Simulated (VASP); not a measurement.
Set up this calculation in VASP 6.6.1, as the native input.

```
Task                   : single point
Functional             : PBE
Potentials or basis    : VASP PAW PBE potentials, release 64 (Sn_d, Ta_pv, H)
Cutoff                 : 500 eV
k mesh                 : 9 × 9 × 9
Occupations            : fermi-dirac, width 0.1338 eV
Spin                   : no spin polarisation
Dipole correction      : no
Further INCAR settings : ALGO = Normal; EDIFF = 1e-06; NBANDS = 22
```

The structure of TaSnH3 lies in POSCAR:

```
TaSnH3
1.0
    3.8794880000      0.0000000000      0.0000000000
    0.0000000000      3.8794880000      0.0000000000
    0.0000000000      0.0000000000      3.8794880000
Sn Ta H
1 1 3
Direct
    0.0000000000      0.0000000000      0.0000000000
    0.5000000000      0.5000000000      0.5000000000
    0.0000000000      0.5000000000      0.5000000000
    0.5000000000      0.0000000000      0.5000000000
    0.5000000000      0.5000000000      0.0000000000
```

These files were run (other wordings do the same):

INCAR

```
ALGO     = Normal         # electronic algorithm
EDIFF    = 1E-6           # SCF threshold, eV
ENCUT    = 500            # plane-wave cutoff, eV
GGA      = PE             # functional
GGA_COMPAT= False        
ISIF     = 2              # what is computed and relaxed
ISMEAR   = -1             # smearing method
LASPH    = True           # aspherical terms in the spheres
LCHARG   = True           # write CHGCAR
LELF     = True           # ELF
LREAL    = False          # projectors in reciprocal space
LVHAR    = True         
LWAVE    = False          # write WAVECAR
NBANDS   = 22             # bands
NELM     = 120            # most SCF steps
PREC     = Accurate       # precision mode
SIGMA    = 0.1338         # smearing width, eV
```

KPOINTS

```
k-points
0
Gamma
  9 9 9
```

Potentials or basis: VASP PAW PBE potentials, release 64 (Sn_d, Ta_pv, H).

Run with:

```bash
$ cat potpaw_PBE.64/Sn_d/POTCAR potpaw_PBE.64/Ta_pv/POTCAR potpaw_PBE.64/H/POTCAR > POTCAR
$ mpirun -np 1 vasp_std > vasp.out
```

It gave:

| Quantity | Value |
| --- | --- |
| Pressure | -7.8 GPa |
| Band gap on the k mesh | zero (bands 14 and 15 overlap by 3.48 eV) |

Caveat: the cell stands under tension; spin-orbit coupling is left out, which moves the levels of the heavy elements.

Run time: 49 s on 1 thread of Intel Xeon 8481C, on a shared host, peak memory 0.18 GiB.
